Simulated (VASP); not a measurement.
P:

```
P
1.0
     0.00000    1.93819    1.93819
     1.93819    0.00000    1.93819
     1.93819    1.93819    0.00000
P
1
Cartesian
  0.0000 0.0000 0.0000
```

This isn't the form of P at room conditions, which is orthorhombic.

Base run:

```yaml
Program: VASP 6.6.1
Functional: r2SCAN
Potentials_or_basis: VASP PAW PBE potentials, release 64 (P)
Cutoff: 440 eV
k_mesh: 20 × 20 × 20
Occupations: fermi-dirac, width 0.05 eV
Spin: no spin polarisation
```

Its results: band gap on the k mesh zero (an odd number of electrons rules out a gap without spin polarisation); pressure 0.6 GPa.

Task: The run is repeated on the same cell with these changes: functional from r2SCAN to LDA; potentials or basis from VASP PAW PBE potentials, release 64 (P) to VASP PAW LDA potentials, release 64 (P); cutoff from 440 eV to 400 eV. What comes out?

Result: Band gap on the k mesh zero (an odd number of electrons rules out a gap without spin polarisation); pressure -4.6 GPa.

Caveats: an odd number of electrons without spin polarisation forces a metal; a magnetic or distorted state may lie lower; the PAW data sets were made with another functional, which shifts forces and pressure a little (at least some runs); the cell stands under tension (at least some runs).

Time and hardware: of two timed runs behind this, the shorter took 14 s of wall time and the longer 2.7 min, on one MPI rank of Intel Xeon 8481C. Launch command: `mpirun -np 1 vasp_std > vasp.out`. The hosts were shared with other jobs, which can slow a run.
